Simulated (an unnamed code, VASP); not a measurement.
# Two plane-wave programs on AlNi3

```
CELL_PARAMETERS angstrom
0.00000 3.02228 2.57454
3.02228 0.00000 2.57454
3.02228 3.02228 0.00000
ATOMIC_POSITIONS crystal
Al 0.50000 0.50000 0.50000
Ni 0.25000 0.25000 0.25000
Ni 0.00000 0.00000 0.00000
Ni 0.75000 0.75000 0.75000
```

Change from the starting cell: strain +0.080 along x and y, -0.080 along z, atoms carried along.

Alike in both runs: task single point; functional PBEsol; k mesh 14 × 14 × 14; occupations gaussian, width 0.15 eV; no spin polarisation.

```csv
,VASP,unnamed code
version,VASP 6.6.1,unnamed code
potentials or method,"VASP PAW PBE potentials, release 64 (Al, Ni)","scalar-relativistic, plane waves, PAW"
plane-wave cutoff (eV),520,420
valence electrons in the cell,33,57
```

The unnamed code gave:

| Item | Value |
| --- | --- |
| gap on the k mesh at the Fermi level (eV) | none |
| pressure (GPa) | -10.9 |
| traceless stress, the component that is largest in VASP (GPa) | 5.12 |

Task: Estimate VASP's values.

Result: gap on the k mesh at the Fermi level (eV): none; pressure (GPa): -10.8; traceless stress, the component that is largest in VASP (GPa): 5.22.

VASP's potentials were made for PBE, not for PBEsol. A gap of «none» marks a metal or a gap that the smearing closes. VASP's potentials hold 33 valence electrons a cell and the unnamed code's 57, so a difference there can come from the potentials and not from the codes.

How long it took:

|  | VASP | unnamed code |
| --- | --- | --- |
| wall time | not given | 10 s |
| run on | 1 core | 2 threads |
| processor | Intel Xeon 6975P-C (Granite Rapids) | Intel Xeon Platinum 8488C (Sapphire Rapids) |
| launch command | `mpirun -np 1 vasp_std > vasp.out` | `dft run input.yaml --threads 2 --pin off --max-ram 5120MiB --backend cpu --events-out ev --progress --plain --runs-dir out` |

Each time is that of a single run on a shared host, so it is rough. A run may also have computed things that aren't shown. The unnamed code was a development build.
